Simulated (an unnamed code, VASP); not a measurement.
## Ca2Ge2N in VASP and in the unnamed code

```
CELL_PARAMETERS angstrom
2.06374 -7.01704 0.00000
2.06374 7.01704 0.00000
0.00000 0.00000 3.61245
ATOMIC_POSITIONS crystal
Ca 0.36662 0.63338 0.00000
Ca 0.63338 0.36662 0.00000
Ge 0.20338 0.79662 0.50000
Ge 0.79662 0.20338 0.50000
N 0.00000 0.00000 0.50000
```

Change from the starting cell: species swapped into the Nd2CdCu2 type (Cmmm, No. 65).

Alike in both runs: task single point; functional PBE; k mesh 4 × 4 × 6; occupations gaussian, width 0.1 eV; no spin polarisation.

|  | VASP | unnamed code |
| --- | --- | --- |
| version | VASP 6.6.1 | unnamed code |
| potentials or method | VASP PAW PBE potentials, release 64 (Ca_sv, Ge_d, N) | scalar-relativistic, plane waves, PAW |
| plane-wave cutoff (eV) | 520 | 420 |
| valence electrons in the cell | 53 | 53 |

|  | VASP | unnamed code | unnamed code less VASP |
| --- | --- | --- | --- |
| gap on the k mesh at the Fermi level (eV) | none | none | - |
| pressure (GPa) | 2.9 | 2.8 | -0.12 |
| traceless stress, the component that is largest in VASP (GPa) | 6.96 | 6.93 | -0.022 |
| rms of the force components (eV/Å) | 1.064 | 1.055 | -0.0086 |

Atom by atom the forces differ by 0.009 eV/Å (rms over components). A gap of «none» marks a metal or a gap that the smearing closes. The functional is the same, so the differences come from potentials, cutoffs and numerics.

The k mesh is coarse, so the values compare programs but aren't converged.

Run times:

|  | VASP | unnamed code |
| --- | --- | --- |
| wall time | not given | 4.4 s |
| run on | 1 core | 1 thread |
| processor | virtual AMD Turin | Intel Xeon Platinum 8375C (Ice Lake) |
| launch command | `mpirun -np 1 vasp_std > vasp.out` | `dft run input.yaml --threads 1 --pin off --max-ram 2560MiB --backend cpu --events-out ev --progress --plain --runs-dir out` |

Each time is that of a single run on a shared host, so it is rough. A time includes anything else that the run computed. The unnamed code was a development build.
